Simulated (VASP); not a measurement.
# Ti8O17 (a cell with a defect) in VASP: notebook

Runs on Ti8O17 (a cell with a defect). Level: PBE. Tasks: single point.

Program: VASP 6.6.1. These are calculated values, not measurements. Logs are shortened: lines on timing, memory, paths and dates and some standing lists are left out, and cuts for length are marked.

### Step 1. The cell of the first run

The cell holds a defect, 25 atoms: a = 7.597 Å, b = 7.597 Å, c = 5.545 Å, α = 110.03°, β = 110.03°, γ = 90.00°.

### Step 2. Single point, PBE

Contents of INCAR:

```
SYSTEM = Ti8O17
  PREC = Accurate
  ENCUT = 520
  EDIFF = 1E-6
  ISMEAR = -1
  SIGMA = 0.01
  LREAL = .FALSE.
  LASPH = .TRUE.
  NELM = 120
  ALGO = Normal
  ISIF = 2
  LWAVE = .FALSE.
  LCHARG = .TRUE.
  GGA = PE
  LELF = .TRUE.
  LVHAR = .TRUE.
  NBANDS = 117
  GGA_COMPAT = .FALSE.
```

Contents of KPOINTS:

```
Automatic mesh
0
Gamma
  1 1 1
  0.25 0.25 0.25
```

Contents of POSCAR:

```
Ti8O17
1.0
    0.0000000000     -7.5970067500      0.0000000000
    7.5970067500      0.0000000000      0.0000000000
   -1.8992516900      1.8992516900      4.8515712600
Ti O
8 17
Direct
    0.0091809820      0.0026419592      0.0094695095
    0.3734857327      0.1144355482      0.4842220951
    0.0138127831      0.5055142022     -0.0000243220
    0.3886562635      0.6503527534      0.5085346309
    0.5205411441      0.0210342825      0.0180974359
    0.8896875753      0.1144090750      0.5082625541
    0.5200106365      0.5125086029      0.0275778697
    0.8937977181      0.6210750435      0.5054739730
    0.4956351105      0.2410576086      0.9196628805
    0.0974331532      0.0011504956      0.3819500736
    0.2836200526      0.0351066496      0.0845387974
    0.3939348048      0.4046499460      0.5838590939
    0.4934131265      0.7353489389      0.9169905504
    0.1189941995      0.6154868478      0.4228953652
    0.2856117506      0.5417484191      0.0951403113
    0.4372924430      0.9062410852      0.5987787965
    0.9929749352      0.2335118743      0.9148967957
    0.6167746754      0.1144744767      0.4156344186
    0.7878176221      0.0457257449      0.0967548398
    0.9072467045      0.3985772868      0.5880554664
    0.9933805247      0.7265741276      0.9037488609
    0.6139692597      0.5896462591      0.4204864549
    0.7867760034      0.5398321660      0.0913794679
    0.8831485358      0.8987179573      0.6006651956
    0.2128960060      0.2965327620      0.5213065756
```

Potentials or basis: VASP PAW PBE potentials, release 64 (Ti_sv, O).

The run is started by

```console
cat potpaw_PBE.64/Ti_sv/POTCAR potpaw_PBE.64/O/POTCAR > POTCAR
mpirun -np 1 vasp_std > vasp.out
```

OUTCAR:

```text
SYSTEM = Ti8O17
   PREC = Accurate
   ENCUT = 520
   EDIFF = 1E-6
   ISMEAR = -1
   LREAL = .FALSE.
   LASPH = .TRUE.
   NELM = 120
   ISIF = 2
   GGA = PE

 ion  position               nearest neighbor table
   1  0.009  0.003  0.009-  19 1.90  10 1.95  21 1.97  11 1.98  17 1.99  24 1.99
   2  0.373  0.114  0.484-  25 1.85  16 1.90  11 1.95  18 2.01  12 2.07  10 2.08   9 2.12
   3  0.014  0.506  1.000-  21 1.92  15 1.94  17 1.95  23 1.95  20 2.00  14 2.05
   4  0.389  0.650  0.509-  16 1.84  14 1.93  22 1.95  13 1.99  15 2.01  12 2.05
   5  0.521  0.021  0.018-   9 1.92  19 1.92  18 1.93  11 1.95  13 2.04  16 2.04
   6  0.890  0.114  0.508-  24 1.88  18 1.96  17 1.98  19 2.01  10 2.02  20 2.04
   7  0.520  0.513  0.028-  22 1.91   9 1.93  23 1.93  15 1.94  13 1.98  12 2.16
   8  0.894  0.621  0.505-  20 1.89  14 1.91  21 1.93  24 2.00  22 2.01  23 2.02
   9  0.496  0.241  0.920-   5 1.92   7 1.93   2 2.12
  10  0.097  0.001  0.382-   1 1.95   6 2.02   2 2.08
  11  0.284  0.035  0.085-   2 1.95   5 1.95   1 1.98
  12  0.394  0.405  0.584-  25 1.47   4 2.05   2 2.07   7 2.16
  13  0.493  0.735  0.917-   7 1.98   4 1.99   5 2.04
  14  0.119  0.615  0.423-   8 1.91   4 1.93   3 2.05
  15  0.286  0.542  0.095-   7 1.94   3 1.94   4 2.01
  16  0.437  0.906  0.599-   4 1.84   2 1.90   5 2.04
  17  0.993  0.234  0.915-   3 1.95   6 1.98   1 1.99
  18  0.617  0.114  0.416-   5 1.93   6 1.96   2 2.01
  19  0.788  0.046  0.097-   1 1.90   5 1.92   6 2.01
  20  0.907  0.399  0.588-   8 1.89   3 2.00   6 2.04
  21  0.993  0.727  0.904-   3 1.92   8 1.93   1 1.97
  22  0.614  0.590  0.420-   7 1.91   4 1.95   8 2.01
  23  0.787  0.540  0.091-   7 1.93   3 1.95   8 2.02
  24  0.883  0.899  0.601-   6 1.88   1 1.99   8 2.00
  25  0.213  0.297  0.521-  12 1.47   2 1.85

  LATTYP: Found a base centered monoclinic cell.
 ALAT       =    10.7437899793
 B/A-ratio  =     1.0000000000
 C/A-ratio  =     0.5161543360
 COS(beta)  =    -0.4843512549

  Lattice vectors:

 A1 = (   0.0000000000,  -7.5970067500,   0.0000000000)
 A2 = (   7.5970067500,   0.0000000000,   0.0000000000)
 A3 = (  -1.8992516900,   1.8992516900,   4.8515712600)

Analysis of symmetry for initial positions (statically):
=====================================================================
 Subroutine PRICEL returns:
 Original cell was already a primitive cell.

 Routine SETGRP: Setting up the symmetry group for a
 base centered monoclinic supercell.

 Subroutine GETGRP returns: Found  1 space group operations
 (whereof  1 operations were pure point group operations)
 out of a pool of  4 trial point group operations.

The static configuration has the point symmetry C_1 .

Analysis of symmetry for dynamics (positions and initial velocities):
=====================================================================
 Subroutine PRICEL returns:
 Original cell was already a primitive cell.

 Routine SETGRP: Setting up the symmetry group for a
 base centered monoclinic supercell.

 Subroutine GETGRP returns: Found  1 space group operations
 (whereof  1 operations were pure point group operations)
 out of a pool of  4 trial point group operations.

The dynamic configuration has the point symmetry C_1 .

 Subroutine INISYM returns: Found  1 space group operations
 (whereof  1 operations are pure point group operations),
 and found     1 'primitive' translations

----------------------------------------------------------------------------------------

                                     Primitive cell

  volume of cell :     280.0061

  direct lattice vectors                    reciprocal lattice vectors
     0.000000000 -7.597006750  0.000000000     0.000000000 -0.131630790  0.051529698
     7.597006750  0.000000000  0.000000000     0.131630790  0.000000000  0.051529698
    -1.899251690  1.899251690  4.851571260     0.000000000  0.000000000  0.206118790

  length of vectors
     7.597006750  7.597006750  5.545453783     0.141357613  0.141357613  0.206118790

  position of ions in fractional coordinates (direct lattice)
     0.009180982  0.002641959  0.009469510
     0.373485733  0.114435548  0.484222095
     0.013812783  0.505514202  0.999975678
     0.388656264  0.650352753  0.508534631
     0.520541144  0.021034282  0.018097436
     0.889687575  0.114409075  0.508262554
[... 17 lines left out ...]
     0.883148536  0.898717957  0.600665196
     0.212896006  0.296532762  0.521306576

  ion indices of the primitive-cell ions
   primitive index   ion index
                 1           1
                 2           2
                 3           3
                 4           4
                 5           5
                 6           6
[... 17 lines left out ...]
                24          24
                25          25

----------------------------------------------------------------------------------------

 KPOINTS: Automatic mesh

Automatic generation of k-mesh.
 Grid dimensions read from file:
 generate k-points for:    1    1    1

 Generating k-lattice:

  Cartesian coordinates                     Fractional coordinates (reciprocal lattice)
     0.000000000 -0.131630790  0.051529698     1.000000000  0.000000000  0.000000000
     0.131630790  0.000000000  0.051529698     0.000000000  1.000000000  0.000000000
     0.000000000  0.000000000  0.206118790     0.000000000  0.000000000  1.000000000

  Length of vectors
     0.141357613  0.141357613  0.206118790

  Shift w.r.t. Gamma in fractional coordinates (k-lattice)
     0.250000000  0.250000000  0.250000000

 Subroutine IBZKPT returns following result:
 ===========================================

 Found      1 irreducible k-points:

 Following reciprocal coordinates:
            Coordinates               Weight
  0.250000  0.250000  0.250000      2.000000
   k-points           NKPTS =      1   k-points in BZ     NKDIM =      1   number of bands    NBANDS=    117
   number of dos      NEDOS =    301   number of ions     NIONS =     25
   total plane-waves  NPLWV = 151200
   dimension x,y,z NGX =    60 NGY =   60 NGZ =   42
   dimension x,y,z NGXF=   120 NGYF=  120 NGZF=   84
   ions per type =               8  17
   NGX,Y,Z   is equivalent  to a cutoff of  13.13, 13.13, 12.59 a.u.
   NGXF,Y,Z  is equivalent  to a cutoff of  26.26, 26.26, 25.18 a.u.
 SYSTEM =  Ti8O17
   PREC   = accura    normal or accurate (medium, high low for compatibility)
   ISTART =      0    job   : 0-new  1-cont  2-samecut
   ICHARG =      2    charge: 1-file 2-atom 10-const
   ISPIN  =      1    spin polarized calculation?
   LNONCOLLINEAR =      F non collinear calculations
   LSORBIT =      F    spin-orbit coupling
   LASPH  =      T    aspherical Exc in radial PAW
   ENCUT  =  520.0 eV  38.22 Ry    6.18 a.u.  14.13 14.13 10.31*2*pi/ulx,y,z
   NELM   =    120;   NELMIN=  2; NELMDL= -5     # of ELM steps
   EDIFF  = 0.1E-05   stopping-criterion for ELM
   LREAL  =      F    real-space projection
   EDIFFG = 0.1E-04   stopping-criterion for IOM
   NSW    =      0    number of steps for IOM
   IBRION =     -1    ionic relax: 0-MD 1-quasi-New 2-CG
   NFREE  =      0    steps in history (QN), initial steepest desc. (CG)
   ISIF   =      2    stress and relaxation
   ISYM   =      2    0-nonsym 1-usesym 2-fastsym
   POTIM  = 0.5000    time-step for ionic-motion
   TEBEG  =    0.0;   TEEND  =   0.0 temperature during run
   PSTRESS=    0.0 pullay stress
   NELECT =     198.0000    total number of electrons
   NUPDOWN=      -1.0000    fix difference up-down
   EMIN   =  10.00;   EMAX   =-10.00  energy-range for DOS
   EFERMI =   0.00;   METHOD = LEGACY
   ISMEAR =    -1;   SIGMA  =   0.01  broadening in eV -4-tet -1-fermi 0-gaus
   EFERMI_NEDOS =   21; number of points for ismear=-14 and -15
   IALGO  =     38    algorithm
   IMIX   =      4    mixing-type and parameters
     AMIX     =   0.40;   BMIX     =  1.00
     AMIX_MAG =   1.60;   BMIX_MAG =  1.00
  volume/ion in A,a.u.               =      11.20        75.58
  Fermi-wavevector in a.u.,A,eV,Ry     =   1.458503  2.756172 28.942747  2.127232
  Thomas-Fermi vector in A             =   2.575180
   LORBIT       =      0    0 simple, 1 ext, 2 COOP (PROOUT), +10 PAW based schemes
   GGA     = PE    functional components
   LHFCALC =     F    Hartree Fock is set to
   AEXX    =    0.0000 exact exchange contribution
   IVDW    =     0    specifies the selected vdW correction
   LEPSILON=     F    determine dielectric tensor
   LRPA    =     F    only Hartree local field effects (RPA)
 non-spin polarized calculation
  energy-cutoff  :      520.00
  volume of cell :      280.01
 maximum number of plane-waves:      7534
 NGX is ok and might be reduce to    56

 number of electron     198.0000021 magnetization

 Free energy of the ion-electron system (eV)
  ---------------------------------------------------
  ext. energy  EPLUGINS =         0.00000000
  ---------------------------------------------------
  free energy    TOTEN  =      -218.06047642 eV

  energy without entropy =     -218.06047642  energy(sigma->0) =     -218.06047642

 E-fermi :   3.9732     XC(G=0): -10.7917

 val. band max:        3.6493584507   @ k =   0.2500   0.2500   0.2500
 cond. band min:       6.1680221210   @ k =   0.2500   0.2500   0.2500
 fundamental gap:      2.5186636703
 Fermi energy:         3.9732226599

 k-point     1 :       0.2500    0.2500    0.2500
  band No.  band energies     occupation
      1     -53.0433      2.00000
      2     -53.0266      2.00000
      3     -53.0105      2.00000
      4     -53.0053      2.00000
      5     -52.9886      2.00000
      6     -52.9208      2.00000
[... 103 lines left out ...]
    110       6.9097      0.00000
    111       6.9628      0.00000
 [bands above 111 left out]

------------------------ aborting loop because EDIFF is reached ----------------------------------------

  FORCE on cell =-STRESS in cart. coord.  units (eV):
  Direction    XX          YY          ZZ          XY          YZ          ZX
  --------------------------------------------------------------------------------------
  -------------------------------------------------------------------------------------
  Total        8.5989393      4.4259841      6.2345711     -0.9989496     -1.1890945     -1.6483178
  in kB       49.2025969     25.3252064     35.6738288     -5.7159277     -6.8039247     -9.4315719
  external PRESSURE =      36.7338773 kB  Pullay stress =       0.0000000 kB

 VOLUME and BASIS-vectors are now :
 -----------------------------------------------------------------------------
  energy-cutoff  :      520.00
  volume of cell :      280.01
      direct lattice vectors                 reciprocal lattice vectors
     0.000000000 -7.597006750  0.000000000     0.000000000 -0.131630790  0.051529698
     7.597006750  0.000000000  0.000000000     0.131630790  0.000000000  0.051529698
    -1.899251690  1.899251690  4.851571260     0.000000000  0.000000000  0.206118790

 POSITION                                       TOTAL-FORCE (eV/Angst)
 -----------------------------------------------------------------------------------
      0.00209     -0.05176      0.04594        -0.064942      0.026460      0.027021
     -0.05029     -1.91771      2.34924        -0.095931     -0.025076      0.006607
      1.94119      1.79427      4.85145        -0.092750      0.014154     -0.008029
      3.97490     -1.98679      2.46719         0.013804      0.052852      0.000431
      0.12543     -3.92018      0.08780        -0.078097      0.059422     -0.006879
     -0.09615     -5.79364      2.46587        -0.088039     -0.115046     -0.048349
[... 17 lines left out ...]
      5.68675     -5.56847      2.91417        -0.114583      0.038283      0.000064
      1.26267     -0.62728      2.52916         0.825319     -0.270564     -0.007772
 -----------------------------------------------------------------------------------
    total drift:                                0.000259      0.001001     -0.001110

  FREE ENERGIE OF THE ION-ELECTRON SYSTEM (eV)
  ---------------------------------------------------
  free  energy   TOTEN  =      -218.0604764183 eV

  energy  without entropy=     -218.0604764183  energy(sigma->0) =     -218.06047642
```

It took 4.1 min on 1 thread of Intel Xeon 8481C, shared host; peak memory 0.35 GiB.

Results:

```
Free energy   : -218.0605 eV
Pressure      : 3.7 GPa
Largest force : 0.869 eV/Å
```

Forces on the atoms (eV/Å):
```
Ti  -0.065  0.026  0.027
Ti  -0.096 -0.025  0.007
Ti  -0.093  0.014 -0.008
Ti   0.014  0.053  0.000
Ti  -0.078  0.059 -0.007
Ti  -0.088 -0.115 -0.048
Ti  -0.044  0.046  0.005
Ti  -0.042  0.006 -0.030
O   -0.033  0.102 -0.031
O    0.267  0.183  0.146
O   -0.107  0.057 -0.021
O    0.125 -0.382  0.041
O   -0.030 -0.031 -0.002
O    0.032  0.039  0.014
O   -0.038  0.023 -0.010
O    0.008  0.142 -0.043
O   -0.109 -0.082 -0.021
O   -0.129 -0.007  0.031
O    0.027  0.030 -0.100
O   -0.092  0.008 -0.031
O   -0.011  0.064  0.062
O    0.014  0.015  0.038
O   -0.143  0.005 -0.010
O   -0.115  0.038  0.000
O    0.825 -0.271 -0.008
```

Caveat: the k points lie up to 1.28 Å⁻¹ apart, too coarse for converged energies, forces and pressures.

(Part 1 of 2 ends here.)
